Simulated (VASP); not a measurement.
# P (Im-3m) in VASP: a series of runs

The runs below take P through relaxation of cell and atoms, single point, with PBEsol+D3(BJ).

Everything below comes from runs of VASP 6.6.1. Logs are shortened: lines on timing, memory, paths and dates and some standing lists are left out, and cuts for length are marked.

### 1 The cell of the first run

It takes space group Im-3m (No. 229, cubic). The conventional cell has a = 2.576 Å, b = 2.576 Å, c = 2.576 Å, α = 90.00°, β = 90.00°, γ = 90.00°. P (site symmetry m-3m) has 14 P at 2.23 to 2.58 Å within 3.0 Å.

This isn't the form of P at room conditions, which is orthorhombic.

### 2 Relaxation of cell and atoms, PBEsol+D3(BJ), target pressure 120 GPa, at which the enthalpy is minimised

INCAR reads:

```
PREC = Accurate ; ENCUT = 500
EDIFF = 1E-7 ; ISMEAR = 0
SIGMA = 0.1 ; LREAL = False
LASPH = True ; NELM = 120
ALGO = Normal ; ISIF = 3
LWAVE = False ; LCHARG = False
GGA = PS ; IVDW = 12
IBRION = 2 ; NSW = 70
EDIFFG = -0.004 ; PSTRESS = 1200.0
GGA_COMPAT = False ; NELMIN = 4
```

KPOINTS reads:

```
regular mesh
0
Gamma
  24 24 24
```

POSCAR reads:

```
P
1.0
   -1.2881385324      1.2881385324      1.2881385324
    1.2881385324     -1.2881385324      1.2881385324
    1.2881385324      1.2881385324     -1.2881385324
P
1
Direct
    0.0000000000      0.0000000000      0.0000000000
```

Potentials or basis: VASP PAW PBE potentials, release 64 (P).

On the command line:

```console
$ cat potpaw_PBE.64/P/POTCAR > POTCAR
$ mpirun -np 1 vasp_std > vasp.out
```

OUTCAR:

```text
PREC = Accurate
   ENCUT = 500
   EDIFF = 1E-7
   ISMEAR = 0
   LREAL = False
   LASPH = True
   NELM = 120
   ISIF = 3
   GGA = PS
   IVDW = 12
   IBRION = 2
   NSW = 70
   EDIFFG = -0.004
   PSTRESS = 1200.0
   NELMIN = 4
 IVDW          = 12

 ion  position               nearest neighbor table
   1  0.000  0.000  0.000-

  LATTYP: Found a body centered cubic cell.
 ALAT       =     2.5762770648

  Lattice vectors:

 A1 = (  -1.2881385324,   1.2881385324,   1.2881385324)
 A2 = (   1.2881385324,  -1.2881385324,   1.2881385324)
 A3 = (   1.2881385324,   1.2881385324,  -1.2881385324)

Analysis of symmetry for initial positions (statically):
=====================================================================
 Subroutine PRICEL returns:
 Original cell was already a primitive cell.

 Routine SETGRP: Setting up the symmetry group for a
 body centered cubic supercell.

 Subroutine GETGRP returns: Found 48 space group operations
 (whereof 48 operations were pure point group operations)
 out of a pool of 48 trial point group operations.

The static configuration has the point symmetry O_h .

Analysis of symmetry for dynamics (positions and initial velocities):
=====================================================================
 Subroutine PRICEL returns:
 Original cell was already a primitive cell.

 Routine SETGRP: Setting up the symmetry group for a
 body centered cubic supercell.

 Subroutine GETGRP returns: Found 48 space group operations
 (whereof 48 operations were pure point group operations)
 out of a pool of 48 trial point group operations.

The dynamic configuration has the point symmetry O_h .

 Subroutine INISYM returns: Found 48 space group operations
 (whereof 48 operations are pure point group operations),
 and found     1 'primitive' translations

----------------------------------------------------------------------------------------

                                     Primitive cell

  volume of cell :       8.5496

  direct lattice vectors                    reciprocal lattice vectors
    -1.288138532  1.288138532  1.288138532     0.000000000  0.388157009  0.388157009
     1.288138532 -1.288138532  1.288138532     0.388157009  0.000000000  0.388157009
     1.288138532  1.288138532 -1.288138532     0.388157009  0.388157009  0.000000000

  length of vectors
[... 80 lines left out ...]
   EDIFF  = 0.1E-06   stopping-criterion for ELM
   LREAL  =      F    real-space projection
   EDIFFG = -.4E-02   stopping-criterion for IOM
   NSW    =     70    number of steps for IOM
   IBRION =      2    ionic relax: 0-MD 1-quasi-New 2-CG
   NFREE  =      1    steps in history (QN), initial steepest desc. (CG)
   ISIF   =      3    stress and relaxation
   ISYM   =      2    0-nonsym 1-usesym 2-fastsym
   POTIM  = 0.5000    time-step for ionic-motion
   TEBEG  =    0.0;   TEEND  =   0.0 temperature during run
   PSTRESS= 1200.0 pullay stress
   NELECT =       5.0000    total number of electrons
   NUPDOWN=      -1.0000    fix difference up-down
   EMIN   =  10.00;   EMAX   =-10.00  energy-range for DOS
   EFERMI =   0.00;   METHOD = LEGACY
   ISMEAR =     0;   SIGMA  =   0.10  broadening in eV -4-tet -1-fermi 0-gaus
   EFERMI_NEDOS =   21; number of points for ismear=-14 and -15
   IALGO  =     38    algorithm
   IMIX   =      4    mixing-type and parameters
     AMIX     =   0.40;   BMIX     =  1.00
     AMIX_MAG =   1.60;   BMIX_MAG =  1.00
  volume/ion in A,a.u.               =       8.55        57.70
  Fermi-wavevector in a.u.,A,eV,Ry     =   1.369038  2.587107 25.500935  1.874266
  Thomas-Fermi vector in A             =   2.494949
   LORBIT       =      0    0 simple, 1 ext, 2 COOP (PROOUT), +10 PAW based schemes
   GGA     = PS    functional components
   LHFCALC =     F    Hartree Fock is set to
   AEXX    =    0.0000 exact exchange contribution
   IVDW    =    12    specifies the selected vdW correction
   LEPSILON=     F    determine dielectric tensor
   LRPA    =     F    only Hartree local field effects (RPA)
 conjugate gradient relaxation of ions
 non-spin polarized calculation
 Gauss-broadening in eV      SIGMA  =   0.10
  energy-cutoff  :      500.00
  volume of cell :        8.55
 maximum number of plane-waves:       236
   NGX =  9   NGY =  9   NGZ =  9

 number of electron       5.0000002 magnetization

 Free energy of the ion-electron system (eV)
  ---------------------------------------------------
  ext. energy  EPLUGINS =         0.00000000
  ---------------------------------------------------
  free energy    TOTEN  =        -3.79987630 eV

  energy without entropy =       -3.79815519  energy(sigma->0) =       -3.79901574

 E-fermi :  19.0913     XC(G=0): -13.9455

 val. band max:       19.0824526440   @ k =   0.2917   0.2917   0.0833
 cond. band min:      19.0995875213   @ k =  -0.2500   0.2500   0.0417
 fundamental gap:      0.0171348773
 Fermi energy:        19.0912962013

 k-point     1 :       0.0000    0.0000    0.0000
  band No.  band energies     occupation
      1      -4.0300      2.00000
      2      32.5779      0.00000
      3      32.5779      0.00000
      4      32.5780      0.00000
      5      32.8453      0.00000
      6      32.8453      0.00000
[... 199 lines left out ...]
 k-point    24 :       0.4583    0.0417    0.0000
  band No.  band energies     occupation
      1       5.6873      2.00000
      2       7.4921      2.00000
      3      23.1692      0.00000
      4      25.0560      0.00000
      5      28.2862      0.00000
      6      30.7288      0.00000

 [... further k-points ...]

------------------------ aborting loop because EDIFF is reached ----------------------------------------

 Edisp (eV)   -0.67076

 E8    (eV) :    -0.3990

  FORCE on cell =-STRESS in cart. coord.  units (eV):
  Direction    XX          YY          ZZ          XY          YZ          ZX
  --------------------------------------------------------------------------------------
  -------------------------------------------------------------------------------------
  Total       6.40096     6.40096     6.40096     0.00000     0.00000     0.00000
  in kB    1199.52187  1199.52187  1199.52187     0.00000     0.00000     0.00000
  external pressure =       -0.48 kB  Pullay stress =     1200.00 kB

 VOLUME and BASIS-vectors are now :
 -----------------------------------------------------------------------------
  energy-cutoff  :      500.00
  volume of cell :        8.55
      direct lattice vectors                 reciprocal lattice vectors
    -1.288138532  1.288138532  1.288138532     0.000000000  0.388157009  0.388157009
     1.288138532 -1.288138532  1.288138532     0.388157009  0.000000000  0.388157009
     1.288138532  1.288138532 -1.288138532     0.388157009  0.388157009  0.000000000

 POSITION                                       TOTAL-FORCE (eV/Angst)
 -----------------------------------------------------------------------------------
      0.00000      0.00000      0.00000        -0.000000     -0.000000      0.000000
 -----------------------------------------------------------------------------------
    total drift:                               -0.000000     -0.000000      0.000000

  FREE ENERGIE OF THE ION-ELECTRON SYSTEM (eV)
  ---------------------------------------------------
  free  energy   TOTEN  =        -4.4706395377 eV

  energy  without entropy=       -4.4689184234  energy(sigma->0) =       -4.46977898

  enthalpy is  TOTEN    =         1.9328745561 eV   P V=        6.4035140938

 reached required accuracy - stopping structural energy minimisation
```

OSZICAR:

```text
N       E                     dE             d eps       ncg     rms          rms(c)
DAV:   1     0.259875454876E+01    0.25988E+01   -0.24342E+03  5628   0.618E+02
DAV:   2    -0.377272415136E+01   -0.63715E+01   -0.58028E+01  7194   0.678E+01
DAV:   3    -0.382517680583E+01   -0.52453E-01   -0.52292E-01  5910   0.681E+00
DAV:   4    -0.382522917010E+01   -0.52364E-04   -0.52361E-04  7236   0.189E-01
DAV:   5    -0.382522918705E+01   -0.16957E-07   -0.17324E-07  5958   0.257E-03    0.104E+01
DAV:   6    -0.380903657571E+01    0.16193E-01   -0.23511E-03  5340   0.402E-01    0.604E+00
DAV:   7    -0.379989386651E+01    0.91427E-02   -0.47541E-03  5262   0.576E-01    0.796E-02
DAV:   8    -0.379987607750E+01    0.17789E-04   -0.98482E-06  7746   0.362E-02    0.280E-02
DAV:   9    -0.379987652140E+01   -0.44390E-06   -0.78170E-07  5412   0.793E-03    0.357E-03
DAV:  10    -0.379987630457E+01    0.21683E-06   -0.46536E-08  3582   0.185E-03    0.389E-04
DAV:  11    -0.379987630115E+01    0.34206E-08   -0.76022E-10  2850   0.349E-04
   1 F= 0.19328746E+01 E0= 0.19337351E+01  d E =0.193287E+01
```

Run time: 11 s. Hardware: 1 thread of Intel Xeon (Emerald Rapids), shared host; peak memory 0.13 GiB.

What came out:

* Free energy: -4.4706 eV
* Pressure after relaxing: 120.0 GPa
* Band gap on the k mesh: zero (an odd number of electrons rules out a gap without spin polarisation)
* Dispersion energy per atom: -0.671 eV

Final structure:
```cif
data_structure
_symmetry_space_group_name_H-M 'P 1'
_symmetry_Int_Tables_number 1
_cell_length_a 2.2311
_cell_length_b 2.2311
_cell_length_c 2.2311
_cell_angle_alpha 109.471
_cell_angle_beta 109.471
_cell_angle_gamma 109.471
_cell_volume 8.55
loop_
_atom_site_label
_atom_site_type_symbol
_atom_site_fract_x
_atom_site_fract_y
_atom_site_fract_z
_atom_site_occupancy
P1 P 0.00000 0.00000 0.00000 1
```

Caveat: the cell is relaxed towards a set pressure, so the run minimises the enthalpy, not the energy; the PAW data sets were made with another functional, which shifts forces and pressure a little; an odd number of electrons without spin polarisation forces a metal; a magnetic or distorted state may lie lower.

[end of part 1 of 3]

The gap in the log of VASP goes by the Fermi energy; the results here count the filled bands.